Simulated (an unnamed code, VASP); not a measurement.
**Sb: VASP beside the unnamed code**

```
Sb
1.0
     2.17052    1.25315    3.86674
    -2.17052    1.25315    3.86674
     0.00000   -2.50630    3.86674
Sb
2
Direct
  0.76853 0.76853 0.76853
  0.23147 0.23147 0.23147
```

Alike in both runs: task single point; functional r2SCAN; k mesh 14 × 14 × 14; occupations fermi-dirac, width 0.05 eV; no spin polarisation.

|  | VASP | unnamed code |
| --- | --- | --- |
| version | VASP 6.6.1 | unnamed code |
| potentials or method | VASP PAW PBE potentials, release 64 (Sb), cutoff 550 eV | all-electron PAW with datasets made for the crystal, scalar-relativistic |

The unnamed code gave:

| Quantity | Value |
| --- | --- |
| pressure (GPa) | 0.0 |
| rms of the force components (eV/Å) | 0.002 |

Question: Estimate VASP's values.

Answer: Pressure (GPa): 0.1; rms of the force components (eV/Å): 0.031.

VASP's potentials were made for PBE, not for r2SCAN. Atom by atom the forces differ by 0.034 eV/Å (rms over components). The unnamed code ran all-electron here, and VASP with PAW potentials.

Neither program's run includes spin-orbit coupling.

Run times:

- unnamed code: 167 s of wall time on 1 thread of an AMD EPYC 7571, started by `dft run input.yaml --threads 1 --pin off --max-ram 3072MiB --backend cpu --events-out ev --progress --plain --runs-dir out`.

Each time is that of a single run on a host shared with other jobs, which can slow it. A run may also have computed things that aren't shown. The unnamed code was a development build. These times show the scale of the cost.
